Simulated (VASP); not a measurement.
# Nb16H (a cell with a defect) in VASP: single point with PBE

Aim: the single point of Nb16H (a cell with a defect) with PBE.

All numbers are computed with VASP 6.6.1; they aren't measurements. Logs are shortened: lines on timing, memory, paths and dates and some standing lists are left out, and cuts for length are marked.

**1. The cell of the first run**

The cell holds a defect, 17 atoms: a = 6.617 Å, b = 6.617 Å, c = 6.617 Å, α = 90.00°, β = 90.00°, γ = 90.00°.

**2. Single point, PBE**

Contents of INCAR:

```
PREC = Accurate
ENCUT = 520
EDIFF = 1E-6
ISMEAR = 1
SIGMA = 0.1
LREAL = Auto
LASPH = T
NELM = 100
ALGO = Normal
ISIF = 2
LWAVE = F
LCHARG = T
GGA = PE
LELF = T
LVHAR = T
NBANDS = 118
```

Contents of KPOINTS:

```
Automatic mesh
0
Gamma
  3 3 3
```

Contents of POSCAR:

```
Nb16H
1.0
    6.6171497900      0.0000000000      0.0000000000
    0.0000000000      6.6171497900      0.0000000000
    0.0000000000      0.0000000000      6.6171497900
Nb H
16 1
Direct
    0.0020443847     -0.0000690630      0.0000036269
    0.2521649128      0.2441022270      0.2397831469
   -0.0005133630      0.0013088717      0.5000007715
    0.2521760959      0.2440976933      0.7602103866
   -0.0004334192      0.5011335855      0.0000187392
    0.2495656064      0.7500869948      0.2495417291
   -0.0083486096      0.5077303834      0.4999994114
    0.2495612239      0.7500685578      0.7504466663
    0.5035663550     -0.0027149151     -0.0000202504
    0.7504037475      0.2524181941      0.2500850143
    0.5018502082     -0.0013232283      0.4999954822
    0.7504283804      0.2524187986      0.7499092748
    0.5003007496      0.4986689292     -0.0000089162
    0.7487648243      0.7531309035      0.2506885975
    0.4976447722      0.5008996479      0.4999930642
    0.7487828079      0.7531201738      0.7493206528
    0.2225261701      0.3417120772      0.4999794632
```

Potentials or basis: VASP PAW PBE potentials, release 64 (Nb_sv, H).

On the command line:

```bash
$ cat potpaw_PBE.64/Nb_sv/POTCAR potpaw_PBE.64/H/POTCAR > POTCAR
$ mpirun -np 1 vasp_std > vasp.out
```

OUTCAR:

```text
PREC = Accurate
   ENCUT = 520
   EDIFF = 1E-6
   ISMEAR = 1
   LREAL = Auto
   LASPH = T
   NELM = 100
   ISIF = 2
   GGA = PE

 ion  position               nearest neighbor table
   1  0.002  1.000  0.000-   2 2.80   4 2.80   6 2.85   8 2.85  16 2.87  14 2.87  12 2.88  10 2.88

   2  0.252  0.244  0.240-  17 1.85   1 2.80   9 2.82  13 2.84   5 2.86  11 2.89   3 2.89  15 2.91
                             7 3.00
   3  0.999  0.001  0.500-  14 2.86  16 2.86  12 2.87  10 2.87   6 2.87   8 2.87   4 2.89   2 2.89

   4  0.252  0.244  0.760-  17 1.85   1 2.80   9 2.82  13 2.84   5 2.86  11 2.89   3 2.89  15 2.91
                             7 3.00
   5  1.000  0.501  0.000-  10 2.86  12 2.86   6 2.86   8 2.86   2 2.86   4 2.86  16 2.88  14 2.88

   6  0.250  0.750  0.250-   1 2.85  15 2.86   5 2.86   9 2.87   7 2.87  11 2.87  13 2.87   3 2.87

   7  0.992  0.508  0.500-  17 1.88  16 2.82  14 2.82  12 2.85  10 2.85   8 2.87   6 2.87   2 3.00
                             4 3.00
   8  0.250  0.750  0.750-   1 2.85  15 2.86   5 2.86   9 2.87   7 2.87  11 2.87  13 2.87   3 2.87

   9  0.504  0.997  1.000-   4 2.82   2 2.82  16 2.83  14 2.83   8 2.87   6 2.87  12 2.87  10 2.87

  10  0.750  0.252  0.250-  13 2.85   7 2.85   5 2.86   3 2.87  15 2.87   9 2.87  11 2.87   1 2.88

  11  0.502  0.999  0.500-  14 2.83  16 2.83   6 2.87   8 2.87  10 2.87  12 2.87   4 2.89   2 2.89

  12  0.750  0.252  0.750-  13 2.85   7 2.85   5 2.86   3 2.87  15 2.87   9 2.87  11 2.87   1 2.88

  13  0.500  0.499  1.000-   4 2.84   2 2.84  10 2.85  12 2.85   8 2.87   6 2.87  16 2.88  14 2.88

  14  0.749  0.753  0.251-   7 2.82   9 2.83  11 2.83   3 2.86   1 2.87  15 2.88   5 2.88  13 2.88

  15  0.498  0.501  0.500-   8 2.86   6 2.86  10 2.87  12 2.87  14 2.88  16 2.88   2 2.91   4 2.91

  16  0.749  0.753  0.749-   7 2.82   9 2.83  11 2.83   3 2.86   1 2.87  15 2.88   5 2.88  13 2.88

  17  0.223  0.342  0.500-   2 1.85   4 1.85   7 1.88

  LATTYP: Found a simple cubic cell.
 ALAT       =     6.6171497900

  Lattice vectors:

 A1 = (   6.6171497900,   0.0000000000,   0.0000000000)
 A2 = (   0.0000000000,   6.6171497900,   0.0000000000)
 A3 = (   0.0000000000,   0.0000000000,   6.6171497900)

Analysis of symmetry for initial positions (statically):
=====================================================================
 Subroutine PRICEL returns:
 Original cell was already a primitive cell.

 Routine SETGRP: Setting up the symmetry group for a
 simple cubic supercell.

 Subroutine GETGRP returns: Found  1 space group operations
 (whereof  1 operations were pure point group operations)
 out of a pool of 48 trial point group operations.

The static configuration has the point symmetry C_1 .

Analysis of symmetry for dynamics (positions and initial velocities):
=====================================================================
 Subroutine PRICEL returns:
 Original cell was already a primitive cell.

 Routine SETGRP: Setting up the symmetry group for a
 simple cubic supercell.

 Subroutine GETGRP returns: Found  1 space group operations
 (whereof  1 operations were pure point group operations)
 out of a pool of 48 trial point group operations.

The dynamic configuration has the point symmetry C_1 .

 Subroutine INISYM returns: Found  1 space group operations
 (whereof  1 operations are pure point group operations),
 and found     1 'primitive' translations

----------------------------------------------------------------------------------------

                                     Primitive cell

  volume of cell :     289.7430

  direct lattice vectors                    reciprocal lattice vectors
     6.617149790  0.000000000  0.000000000     0.151122467  0.000000000  0.000000000
     0.000000000  6.617149790  0.000000000     0.000000000  0.151122467  0.000000000
     0.000000000  0.000000000  6.617149790     0.000000000  0.000000000  0.151122467

  length of vectors
     6.617149790  6.617149790  6.617149790     0.151122467  0.151122467  0.151122467

  position of ions in fractional coordinates (direct lattice)
     0.002044385  0.999930937  0.000003627
     0.252164913  0.244102227  0.239783147
     0.999486637  0.001308872  0.500000771
     0.252176096  0.244097693  0.760210387
     0.999566581  0.501133585  0.000018739
     0.249565606  0.750086995  0.249541729
[... 9 lines left out ...]
     0.748782808  0.753120174  0.749320653
     0.222526170  0.341712077  0.499979463

  ion indices of the primitive-cell ions
   primitive index   ion index
                 1           1
                 2           2
                 3           3
                 4           4
                 5           5
                 6           6
[... 9 lines left out ...]
                16          16
                17          17

----------------------------------------------------------------------------------------

 KPOINTS: Automatic mesh

Automatic generation of k-mesh.
 Grid dimensions read from file:
 generate k-points for:    3    3    3

 Generating k-lattice:

  Cartesian coordinates                     Fractional coordinates (reciprocal lattice)
     0.050374156  0.000000000  0.000000000     0.333333333  0.000000000  0.000000000
     0.000000000  0.050374156  0.000000000     0.000000000  0.333333333  0.000000000
     0.000000000  0.000000000  0.050374156     0.000000000  0.000000000  0.333333333

  Length of vectors
     0.050374156  0.050374156  0.050374156

  Shift w.r.t. Gamma in fractional coordinates (k-lattice)
     0.000000000  0.000000000  0.000000000

 Subroutine IBZKPT returns following result:
 ===========================================

 Found     14 irreducible k-points:

 Following reciprocal coordinates:
            Coordinates               Weight
  0.000000  0.000000  0.000000      1.000000
  0.333333  0.000000  0.000000      2.000000
  0.000000  0.333333  0.000000      2.000000
  0.000000  0.000000  0.333333      2.000000
  0.333333  0.333333  0.000000      2.000000
  0.000000  0.333333  0.333333      2.000000
  0.333333  0.000000  0.333333      2.000000
 -0.333333  0.333333  0.000000      2.000000
 -0.333333  0.000000  0.333333      2.000000
  0.000000 -0.333333  0.333333      2.000000
  0.333333  0.333333  0.333333      2.000000
 -0.333333  0.333333  0.333333      2.000000
 -0.333333 -0.333333  0.333333      2.000000
  0.333333 -0.333333  0.333333      2.000000
   k-points           NKPTS =     14   k-points in BZ     NKDIM =     14   number of bands    NBANDS=    118
   number of dos      NEDOS =    301   number of ions     NIONS =     17
   total plane-waves  NPLWV = 125000
   dimension x,y,z NGX =    50 NGY =   50 NGZ =   50
   dimension x,y,z NGXF=   100 NGYF=  100 NGZF=  100
   ions per type =              16   1
   NGX,Y,Z   is equivalent  to a cutoff of  12.56, 12.56, 12.56 a.u.
   NGXF,Y,Z  is equivalent  to a cutoff of  25.12, 25.12, 25.12 a.u.
 SYSTEM =  unknown system
   PREC   = accura    normal or accurate (medium, high low for compatibility)
   ISTART =      0    job   : 0-new  1-cont  2-samecut
   ICHARG =      2    charge: 1-file 2-atom 10-const
   ISPIN  =      1    spin polarized calculation?
   LNONCOLLINEAR =      F non collinear calculations
   LSORBIT =      F    spin-orbit coupling
   LASPH  =      T    aspherical Exc in radial PAW
   ENCUT  =  520.0 eV  38.22 Ry    6.18 a.u.  12.30 12.30 12.30*2*pi/ulx,y,z
   NELM   =    100;   NELMIN=  2; NELMDL= -5     # of ELM steps
   EDIFF  = 0.1E-05   stopping-criterion for ELM
   LREAL  =      T    real-space projection
   EDIFFG = 0.1E-04   stopping-criterion for IOM
   NSW    =      0    number of steps for IOM
[... 5 lines left out ...]
   TEBEG  =    0.0;   TEEND  =   0.0 temperature during run
   PSTRESS=    0.0 pullay stress
   NELECT =     209.0000    total number of electrons
   NUPDOWN=      -1.0000    fix difference up-down
   EMIN   =  10.00;   EMAX   =-10.00  energy-range for DOS
   EFERMI =   0.00;   METHOD = LEGACY
   ISMEAR =     1;   SIGMA  =   0.10  broadening in eV -4-tet -1-fermi 0-gaus
   EFERMI_NEDOS =   21; number of points for ismear=-14 and -15
   IALGO  =     38    algorithm
   IMIX   =      4    mixing-type and parameters
     AMIX     =   0.40;   BMIX     =  1.00
     AMIX_MAG =   1.60;   BMIX_MAG =  1.00
  volume/ion in A,a.u.               =      17.04       115.02
  Fermi-wavevector in a.u.,A,eV,Ry     =   1.468203  2.774500 29.328972  2.155619
  Thomas-Fermi vector in A             =   2.583728
   LORBIT       =      0    0 simple, 1 ext, 2 COOP (PROOUT), +10 PAW based schemes
   GGA     = PE    functional components
   LHFCALC =     F    Hartree Fock is set to
   AEXX    =    0.0000 exact exchange contribution
   IVDW    =     0    specifies the selected vdW correction
   LEPSILON=     F    determine dielectric tensor
   LRPA    =     F    only Hartree local field effects (RPA)
 non-spin polarized calculation
 Methfessel and Paxton  Order N= 1 SIGMA  =   0.10
  energy-cutoff  :      520.00
  volume of cell :      289.74
 maximum number of plane-waves:      7814
 NGX is ok and might be reduce to    50

 number of electron     209.0000017 magnetization

 Free energy of the ion-electron system (eV)
  ---------------------------------------------------
  ext. energy  EPLUGINS =         0.00000000
  ---------------------------------------------------
  free energy    TOTEN  =      -167.39450102 eV

  energy without entropy =     -167.40974214  energy(sigma->0) =     -167.39958139

 E-fermi :  11.1175     XC(G=0): -12.5018

 val. band max:       11.1128059043   @ k =   0.0000   0.3333   0.0000
 cond. band min:      11.1324331820   @ k =  -0.3333   0.3333   0.0000
 fundamental gap:      0.0196272777
 Fermi energy:        11.1175275686

 k-point     1 :       0.0000    0.0000    0.0000
  band No.  band energies     occupation
      1     -43.1976      2.00000
      2     -43.0322      2.00000
      3     -43.0159      2.00000
      4     -42.9852      2.00000
      5     -42.9807      2.00000
      6     -42.9716      2.00000
[... 108 lines left out ...]
    115      13.3921      0.00000
    116      13.4065      0.00000
[... 1545 lines left out ...]
    115      13.5352      0.00000
    116      13.5877      0.00000
 [bands above 116 left out]

------------------------ aborting loop because EDIFF is reached ----------------------------------------

  FORCE on cell =-STRESS in cart. coord.  units (eV):
  Direction    XX          YY          ZZ          XY          YZ          ZX
  --------------------------------------------------------------------------------------
  -------------------------------------------------------------------------------------
  Total        0.4254192      0.7714126      2.8328490     -0.7731240      0.0008407     -0.0002877
  in kB        2.3524197      4.2656420     15.6646649     -4.2751056      0.0046489     -0.0015912
  external PRESSURE =       7.4275755 kB  Pullay stress =       0.0000000 kB

 VOLUME and BASIS-vectors are now :
 -----------------------------------------------------------------------------
  energy-cutoff  :      520.00
  volume of cell :      289.74
      direct lattice vectors                 reciprocal lattice vectors
     6.617149790  0.000000000  0.000000000     0.151122467  0.000000000  0.000000000
     0.000000000  6.617149790  0.000000000     0.000000000  0.151122467  0.000000000
     0.000000000  0.000000000  6.617149790     0.000000000  0.000000000  0.151122467

 POSITION                                       TOTAL-FORCE (eV/Angst)
 -----------------------------------------------------------------------------------
      0.01353      6.61669      0.00002        -0.010577     -0.038657     -0.000248
      1.66861      1.61526      1.58668        -0.049552     -0.045550      0.012709
      6.61375      0.00866      3.30858        -0.033707     -0.038687      0.000093
      1.66869      1.61523      5.03043        -0.050148     -0.044831     -0.014219
      6.61428      3.31608      0.00012        -0.006201     -0.035343     -0.001088
      1.65141      4.96344      1.65126        -0.018601     -0.020371     -0.015275
[... 9 lines left out ...]
      4.95481      4.98351      4.95837        -0.019808     -0.011490     -0.009023
      1.47249      2.26116      3.30844         0.350391      0.362947      0.001443
 -----------------------------------------------------------------------------------
    total drift:                               -0.002586      0.002446     -0.000336

  FREE ENERGIE OF THE ION-ELECTRON SYSTEM (eV)
  ---------------------------------------------------
  free  energy   TOTEN  =      -167.3945010199 eV

  energy  without entropy=     -167.4097421390  energy(sigma->0) =     -167.39958139
```

It took 31 min on 1 thread of AMD EPYC (Zen 3), shared host; peak memory 0.5 GiB.

What came out:

```yaml
Free_energy: -167.3945 eV
Pressure: 0.7 GPa
Largest_force: 0.504 eV/Å
Band_gap_on_the_k_mesh: zero (an odd number of electrons rules out a gap without spin polarisation)
```

Forces on the atoms (eV/Å):
```
Nb  -0.011 -0.039  0.000
Nb  -0.050 -0.046  0.013
Nb  -0.034 -0.039  0.000
Nb  -0.050 -0.045 -0.014
Nb  -0.006 -0.035 -0.001
Nb  -0.019 -0.020 -0.015
Nb  -0.018 -0.033  0.000
Nb  -0.018 -0.020  0.016
Nb  -0.013 -0.020  0.001
Nb  -0.014 -0.004  0.000
Nb  -0.040  0.002  0.000
Nb  -0.016 -0.004  0.001
Nb  -0.010 -0.034  0.000
Nb  -0.019 -0.012  0.008
Nb  -0.014 -0.004  0.000
Nb  -0.020 -0.011 -0.009
H    0.350  0.363  0.001
```

Stress tensor (GPa, compression positive):
```
 0.24 -0.43  0.00
-0.43  0.43  0.00
 0.00  0.00  1.57
```
